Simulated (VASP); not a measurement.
# In3As (Pm-3m) in VASP: a series of runs

The runs below take In3As through single point, with r2SCAN+D3(BJ).

Program: VASP 6.6.1. These are calculated values, not measurements. Logs are shortened: lines on timing, memory, paths and dates and some standing lists are left out, and cuts for length are marked.

### 1 The cell of the first run

It takes space group Pm-3m (No. 221, cubic). Conventional cell: a = 5.100 Å, b = 5.100 Å, c = 5.100 Å, α = 90.00°, β = 90.00°, γ = 90.00°. As (site symmetry m-3m) has 6 In at 2.55 Å within 3.4 Å. Within 3.4 Å of In (site symmetry 4/mmm) lie 2 As at 2.55 Å.

### 2 Single point, r2SCAN+D3(BJ)

POSCAR reads:

```
In3As
1.0
    5.1000000000      0.0000000000      0.0000000000
    0.0000000000      5.1000000000      0.0000000000
    0.0000000000      0.0000000000      5.1000000000
As In
1 3
Direct
    0.0000000000      0.0000000000      0.0000000000
    0.5000000000      0.0000000000      0.0000000000
    0.0000000000      0.0000000000      0.5000000000
    0.0000000000      0.5000000000      0.0000000000
```

INCAR.step1 reads:

```
SYSTEM = In3As
ALGO = Normal
EDIFF = 1E-5
ENCUT = 550
GGA = PE
GGA_COMPAT = .FALSE.
ISMEAR = -1
LASPH = .TRUE.
LCHARG = .FALSE.
LREAL = .FALSE.
LWAVE = .TRUE.
NBANDS = 30
NELM = 120
PREC = Accurate
SIGMA = 0.02
```

INCAR.step2 reads:

```
SYSTEM = In3As
ALGO = Normal
EDIFF = 1E-6
ENCUT = 550
GGA_COMPAT = .FALSE.
ISIF = 2
ISMEAR = -1
ISTART = 1
IVDW = 12
LASPH = .TRUE.
LCHARG = .TRUE.
LELF = .TRUE.
LMIXTAU = .TRUE.
LREAL = .FALSE.
LVHAR = .TRUE.
LWAVE = .FALSE.
METAGGA = R2SCAN
NBANDS = 30
NELM = 120
PREC = Accurate
SIGMA = 0.02
VDW_A1 = 0.49484001
VDW_A2 = 5.73083694
VDW_S6 = 1.0
VDW_S8 = 0.78981345
```

KPOINTS reads:

```
k-points
0
G
  4 4 4
  0 0 0
```

Potentials or basis: VASP PAW PBE potentials, release 64 (As, In_d).

Launch:

```sh
> cat potpaw_PBE.64/As/POTCAR potpaw_PBE.64/In_d/POTCAR > POTCAR
> cp INCAR.step1 INCAR
> mpirun -np 1 vasp_std > vasp.out
> cp INCAR.step2 INCAR
> mpirun -np 1 vasp_std > vasp.out
```

OUTCAR:

```text
SYSTEM = In3As
   EDIFF = 1E-6
   ENCUT = 550
   ISIF = 2
   ISMEAR = -1
   ISTART = 1
   IVDW = 12
   LASPH = .TRUE.
   LREAL = .FALSE.
   METAGGA = R2SCAN
   NELM = 120
   PREC = Accurate
 IVDW          = 12

 ion  position               nearest neighbor table
   1  0.000  0.000  0.000-   2 2.55   3 2.55   4 2.55   3 2.55   4 2.55   2 2.55
   2  0.500  0.000  0.000-   1 2.55   1 2.55   4 3.61   3 3.61   4 3.61   3 3.61   3 3.61   4 3.61
                             3 3.61   4 3.61
   3  0.000  0.000  0.500-   1 2.55   1 2.55   4 3.61   2 3.61   2 3.61   4 3.61   4 3.61   4 3.61
                             2 3.61   2 3.61
   4  0.000  0.500  0.000-   1 2.55   1 2.55   3 3.61   3 3.61   2 3.61   2 3.61   3 3.61   3 3.61
                             2 3.61   2 3.61

  LATTYP: Found a simple cubic cell.
 ALAT       =     5.1000000000

  Lattice vectors:

 A1 = (   5.1000000000,   0.0000000000,   0.0000000000)
 A2 = (   0.0000000000,   5.1000000000,   0.0000000000)
 A3 = (   0.0000000000,   0.0000000000,   5.1000000000)

Analysis of symmetry for initial positions (statically):
=====================================================================
 Subroutine PRICEL returns:
 Original cell was already a primitive cell.

 Routine SETGRP: Setting up the symmetry group for a
 simple cubic supercell.

 Subroutine GETGRP returns: Found 48 space group operations
 (whereof 48 operations were pure point group operations)
 out of a pool of 48 trial point group operations.

The static configuration has the point symmetry O_h .

Analysis of symmetry for dynamics (positions and initial velocities):
=====================================================================
 Subroutine PRICEL returns:
 Original cell was already a primitive cell.

 Routine SETGRP: Setting up the symmetry group for a
 simple cubic supercell.

 Subroutine GETGRP returns: Found 48 space group operations
 (whereof 48 operations were pure point group operations)
 out of a pool of 48 trial point group operations.

The dynamic configuration has the point symmetry O_h .

 Subroutine INISYM returns: Found 48 space group operations
 (whereof 48 operations are pure point group operations),
 and found     1 'primitive' translations

----------------------------------------------------------------------------------------

                                     Primitive cell

  volume of cell :     132.6510

[... 75 lines left out ...]
   ENCUT  =  550.0 eV  40.42 Ry    6.36 a.u.   9.75  9.75  9.75*2*pi/ulx,y,z
   NELM   =    120;   NELMIN=  2; NELMDL=  0     # of ELM steps
   EDIFF  = 0.1E-05   stopping-criterion for ELM
   LREAL  =      F    real-space projection
   EDIFFG = 0.1E-04   stopping-criterion for IOM
   NSW    =      0    number of steps for IOM
   IBRION =     -1    ionic relax: 0-MD 1-quasi-New 2-CG
   NFREE  =      0    steps in history (QN), initial steepest desc. (CG)
   ISIF   =      2    stress and relaxation
   ISYM   =      2    0-nonsym 1-usesym 2-fastsym
   POTIM  = 0.5000    time-step for ionic-motion
   TEBEG  =    0.0;   TEEND  =   0.0 temperature during run
   PSTRESS=    0.0 pullay stress
   NELECT =      44.0000    total number of electrons
   NUPDOWN=      -1.0000    fix difference up-down
   EMIN   =  10.00;   EMAX   =-10.00  energy-range for DOS
   EFERMI =   0.00;   METHOD = LEGACY
   ISMEAR =    -1;   SIGMA  =   0.02  broadening in eV -4-tet -1-fermi 0-gaus
   EFERMI_NEDOS =   21; number of points for ismear=-14 and -15
   IALGO  =     38    algorithm
   IMIX   =      4    mixing-type and parameters
     AMIX     =   0.40;   BMIX     =  1.00
     AMIX_MAG =   1.60;   BMIX_MAG =  1.00
  volume/ion in A,a.u.               =      33.16       223.79
  Fermi-wavevector in a.u.,A,eV,Ry     =   1.133241  2.141515 17.473075  1.284235
  Thomas-Fermi vector in A             =   2.269943
   LORBIT       =      0    0 simple, 1 ext, 2 COOP (PROOUT), +10 PAW based schemes
   METAGGA = R2SCAN    functional components
   LHFCALC =     F    Hartree Fock is set to
   AEXX    =    0.0000 exact exchange contribution
   IVDW    =    12    specifies the selected vdW correction
   LEPSILON=     F    determine dielectric tensor
   LRPA    =     F    only Hartree local field effects (RPA)
 non-spin polarized calculation
  energy-cutoff  :      550.00
  volume of cell :      132.65
 maximum number of plane-waves:      3912
 NGX is ok and might be reduce to    40

 number of electron      43.9999974 magnetization

 Free energy of the ion-electron system (eV)
  ---------------------------------------------------
  ext. energy  EPLUGINS =         0.00000000
  ---------------------------------------------------
  free energy    TOTEN  =       -78.91745299 eV

  energy without entropy =      -78.91007302  energy(sigma->0) =      -78.91376300

 E-fermi :   4.1334     XC(G=0):  -9.0542

 val. band max:        4.1281163866   @ k =   0.5000   0.2500   0.2500
 cond. band min:       4.2234224659   @ k =   0.5000   0.5000   0.2500
 fundamental gap:      0.0953060793
 Fermi energy:         4.1333913394

 k-point     1 :       0.0000    0.0000    0.0000
  band No.  band energies     occupation
      1     -12.0230      2.00000
      2     -11.0027      2.00000
      3     -11.0027      2.00000
      4     -11.0027      2.00000
      5     -10.8992      2.00000
      6     -10.8992      2.00000
[... 319 lines left out ...]
     29       9.4784      0.00000
     30      11.6920      0.00000

------------------------ aborting loop because EDIFF is reached ----------------------------------------

 Edisp (eV)   -0.50066

 E8    (eV) :    -0.1930

  FORCE on cell =-STRESS in cart. coord.  units (eV):
  Direction    XX          YY          ZZ          XY          YZ          ZX
  --------------------------------------------------------------------------------------
  -------------------------------------------------------------------------------------
  Total       8.98335     8.98335     8.98335     0.00000     0.00000     0.00000
  in kB     108.50216   108.50216   108.50216     0.00000     0.00000     0.00000
  external pressure =      108.50 kB  Pullay stress =        0.00 kB

 VOLUME and BASIS-vectors are now :
 -----------------------------------------------------------------------------
  energy-cutoff  :      550.00
  volume of cell :      132.65
      direct lattice vectors                 reciprocal lattice vectors
     5.100000000  0.000000000  0.000000000     0.196078431  0.000000000  0.000000000
     0.000000000  5.100000000  0.000000000     0.000000000  0.196078431  0.000000000
     0.000000000  0.000000000  5.100000000     0.000000000  0.000000000  0.196078431

 POSITION                                       TOTAL-FORCE (eV/Angst)
 -----------------------------------------------------------------------------------
      0.00000      0.00000      0.00000         0.000000      0.000000      0.000000
      2.55000      0.00000      0.00000         0.000000      0.000000      0.000000
      0.00000      0.00000      2.55000         0.000000      0.000000      0.000000
      0.00000      2.55000      0.00000         0.000000      0.000000      0.000000
 -----------------------------------------------------------------------------------
    total drift:                               -0.000000     -0.000000     -0.000000

  FREE ENERGIE OF THE ION-ELECTRON SYSTEM (eV)
  ---------------------------------------------------
  free  energy   TOTEN  =       -79.4181166863 eV

  energy  without entropy=      -79.4107367187  energy(sigma->0) =      -79.41442670
```

OSZICAR.step1:

```text
N       E                     dE             d eps       ncg     rms          rms(c)
DAV:   1     0.405790191297E+03    0.40579E+03   -0.21602E+04   600   0.178E+03
DAV:   2     0.324273265970E+02   -0.37336E+03   -0.36465E+03   600   0.437E+02
DAV:   3    -0.773075259641E+01   -0.40158E+02   -0.39351E+02   724   0.161E+02
DAV:   4    -0.956672430477E+01   -0.18360E+01   -0.18309E+01   686   0.376E+01
DAV:   5    -0.966345058037E+01   -0.96726E-01   -0.96719E-01   890   0.739E+00    0.748E+00
DAV:   6    -0.888549492274E+01    0.77796E+00   -0.20150E+00   780   0.990E+00    0.382E+00
DAV:   7    -0.885276461797E+01    0.32730E-01   -0.49546E-01   866   0.383E+00    0.131E+00
DAV:   8    -0.884933299807E+01    0.34316E-02   -0.38159E-02   688   0.135E+00    0.535E-01
DAV:   9    -0.884874856367E+01    0.58443E-03   -0.55712E-03   864   0.387E-01    0.321E-01
DAV:  10    -0.884888563831E+01   -0.13707E-03   -0.61278E-04   814   0.247E-01    0.128E-01
DAV:  11    -0.884893677222E+01   -0.51134E-04   -0.12207E-04   662   0.781E-02    0.367E-02
DAV:  12    -0.884894271904E+01   -0.59468E-05   -0.29534E-05   770   0.399E-02
   1 F= -.88489427E+01 E0= -.88454345E+01  d E =-.701637E-02
```

Run time: 2.2 min. Hardware: 1 thread of Intel Xeon (Emerald Rapids), shared host; peak memory 0.28 GiB.

What came out:

```yaml
Free_energy: -79.4181 eV
Pressure: 10.9 GPa
Band_gap_on_the_k_mesh: zero (bands 22 and 23 overlap by 1.79 eV)
Dispersion_energy_per_atom: -0.125 eV
```

Caveat: three body term missing; the cell stands under pressure; the PAW data sets were made with another functional, which shifts forces and pressure a little; spin-orbit coupling is left out, which moves the levels of the heavy elements.

### 3 Single point, r2SCAN+D3(BJ)

This run uses another cell than the first one, of 46.02 Å³/atom.

POSCAR reads:

```
In3As
1.0
    5.6885722562      0.0000000000      0.0000000000
    0.0000000000      5.6885722562      0.0000000000
    0.0000000000      0.0000000000      5.6885722562
As In
1 3
Direct
    0.0000000000      0.0000000000      0.0000000000
    0.5000000000      0.0000000000      0.0000000000
    0.0000000000      0.0000000000      0.5000000000
    0.0000000000      0.5000000000      0.0000000000
```

INCAR.step1 reads:

```
  PREC = Accurate
  ENCUT = 550
  ISMEAR = -1
  SIGMA = 0.02
  LREAL = False
  LASPH = True
  NELM = 120
  NBANDS = 30
  GGA = PE
  ALGO = Normal
  EDIFF = 1E-5
  LWAVE = True
  LCHARG = False
  GGA_COMPAT = False
```

INCAR.step2 reads:

```
  PREC = Accurate
  ENCUT = 550
  EDIFF = 1E-6
  ISMEAR = -1
  SIGMA = 0.02
  LREAL = False
  LASPH = True
  NELM = 120
  ALGO = Normal
  ISIF = 2
  LWAVE = False
  LCHARG = False
  METAGGA = R2SCAN
  LMIXTAU = True
  IVDW = 12
  VDW_S6 = 1.0
  VDW_S8 = 0.78981345
  VDW_A1 = 0.49484001
  VDW_A2 = 5.73083694
  NBANDS = 30
  ISTART = 1
  GGA_COMPAT = False
```

KPOINTS reads:

```
regular mesh
0
Gamma
  4 4 4
```

Potentials or basis: VASP PAW PBE potentials, release 64 (As, In_d).

Launch:

```sh
> cat potpaw_PBE.64/As/POTCAR potpaw_PBE.64/In_d/POTCAR > POTCAR
> cp INCAR.step1 INCAR
> mpirun -np 1 vasp_std > vasp.out
> cp INCAR.step2 INCAR
> mpirun -np 1 vasp_std > vasp.out
```

It took 5.8 min on 1 thread of Intel Xeon 8481C, shared host; peak memory 0.38 GiB.

It converged, with:

```yaml
Free_energy: -80.7277 eV
Pressure: 0.0 GPa
Band_gap_on_the_k_mesh: zero (bands 22 and 23 overlap by 1.69 eV)
Dispersion_energy_per_atom: -0.097 eV
```

Levels at points of the mesh, in eV from the Fermi level:
```
           k point  band 19  band 20  band 21  band 22  band 23  band 24  band 25  band 26
(0.00, 0.00, 0.00)    -3.50    -3.47    -3.47    -3.47     2.50     2.50     2.50     3.04
(0.50, 0.00, 0.00)    -3.40    -3.25    -3.25     1.25     1.47     1.47     1.78     1.90
(0.50, 0.50, 0.00)    -3.47    -3.03    -0.86     1.66     1.66     1.74     1.74     1.97
(0.50, 0.50, 0.50)    -5.56    -0.63    -0.63    -0.63     2.00     2.00     2.00     3.19
```

Caveat: three body term missing; the PAW data sets were made with another functional, which shifts forces and pressure a little; spin-orbit coupling is left out, which moves the levels of the heavy elements.

(Part 1 of 2 ends here.)

The gap in the log of VASP goes by the Fermi energy; the results here count the filled bands.